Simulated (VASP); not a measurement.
# V2O5 (cubic X2O5 type): single point with PBE

V2O5 (cubic X2O5 type):

```
V O
1.0
     4.89831    0.00000    0.00000
     0.00000    4.89831    0.00000
     0.00000    0.00000    4.89831
V O
4 10
Direct
  0.00000 0.00000 0.00000
  0.50000 0.50000 0.00000
  0.50000 0.00000 0.50000
  0.00000 0.50000 0.50000
  0.50000 0.00000 0.00000
  0.00000 0.50000 0.00000
  0.00000 0.00000 0.50000
  0.50000 0.50000 0.50000
  0.75000 0.75000 0.25000
  0.75000 0.25000 0.75000
  0.25000 0.75000 0.75000
  0.75000 0.25000 0.25000
  0.25000 0.75000 0.25000
  0.25000 0.25000 0.75000
```

```json
{"Program": "VASP 6.6.1", "Task": "single point", "Functional": "PBE", "Potentials or basis": "VASP PAW PBE potentials, release 64 (V_sv, O)", "Cutoff": "520 eV", "k mesh": "8 × 8 × 8", "Occupations": "fermi-dirac, width 0.0612256 eV", "Spin": "no spin polarisation"}
```

```
Pressure               : 5.4 GPa
Band gap on the k mesh : zero (bands 56 and 57 overlap by 0.58 eV)
```

Levels at points of the mesh, in eV from the Fermi level:
```
           k point  band 53  band 54  band 55  band 56  band 57  band 58  band 59  band 60
(0.00, 0.00, 0.00)    -0.17     0.31     0.31     0.31     0.31     0.31     0.31     0.34
(0.50, 0.00, 0.00)    -0.85    -0.85    -0.61    -0.61    -0.22    -0.22     0.08     0.08
(0.50, 0.50, 0.00)    -0.04    -0.04     0.05     0.05     0.28     0.28     0.41     0.41
(0.50, 0.50, 0.50)    -1.14    -0.76    -0.76    -0.76     1.02     1.02     1.02     1.13
```

Wall time 4.4 min on 1 thread of Intel(R) Xeon(R) Platinum 8488C (Sapphire Rapids), with other jobs on the host, peak memory 0.32 GiB.

Caveat: the cell stands under pressure; the run has no spin polarisation. With open d or f shells a metallic result of PBE can be an artefact of self-interaction; +U or a hybrid may open a gap.
